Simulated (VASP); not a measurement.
Set up this calculation in VASP 6.6.1, as the native input.

* Task: single point
* Functional: LDA
* Potentials or basis: VASP PAW LDA potentials, release 64 (Mn_pv, Sn_d, N)
* Cutoff: 600 eV
* k mesh: 6 × 6 × 6
* Occupations: fermi-dirac, width 0.1 eV
* Spin: collinear spin, ferromagnetic start
* Starting moments: [4.0, 4.0, 4.0, 0.0, 0.0] μB
* Dipole correction: no
* Further INCAR settings: ALGO = Normal; EDIFF = 1e-06; NBANDS = 41

The structure of Mn3SnN lies in POSCAR:

```
Mn3SnN
1.0
    3.8789410000      0.0000000000      0.0000000000
    0.0000000000      3.8789410000      0.0000000000
    0.0000000000      0.0000000000      3.8789410000
Mn Sn N
3 1 1
Direct
    0.0000000000      0.5000000000      0.5000000000
    0.5000000000      0.0000000000      0.5000000000
    0.5000000000      0.5000000000      0.0000000000
    0.0000000000      0.0000000000      0.0000000000
    0.5000000000      0.5000000000      0.5000000000
```

One way to write it, as run:

INCAR

```
SYSTEM = Mn3SnN
PREC = Accurate ; ENCUT = 600
EDIFF = 1E-6 ; ISMEAR = -1
SIGMA = 0.1 ; LREAL = .False.
LASPH = .True. ; NELM = 200
ALGO = Normal ; ISIF = 2
LWAVE = .False. ; LCHARG = .False.
ISPIN = 2 ; MAGMOM = 4 4 4 0 0
LORBIT = 11 ; LMAXMIX = 4
NBANDS = 41 ; GGA_COMPAT = .False.
```

KPOINTS

```
regular mesh
0
Gamma
  6 6 6
  0 0 0
```

Potentials or basis: VASP PAW LDA potentials, release 64 (Mn_pv, Sn_d, N).

The run is started by

```bash
$ cat potpaw_LDA.64/Mn_pv/POTCAR potpaw_LDA.64/Sn_d/POTCAR potpaw_LDA.64/N/POTCAR > POTCAR
$ mpirun -np 1 vasp_std > vasp.out
```

It gave:

```
Pressure                                              : -16.8 GPa
Net moment                                            : 2.25 μB per cell
Site moments                                          : Mn +0.78; Sn -0.07; N -0.06 μB
Valence electrons inside the program's atomic spheres : Mn 11.93; Sn 12.54; N 3.69
```

Caveat: the cell stands under tension; the run started ferromagnetic, and an antiferromagnetic order may lie lower in energy.

It took 120 s on 1 thread of Intel Xeon 8259CL, with other jobs on the host, peak memory 0.22 GiB.
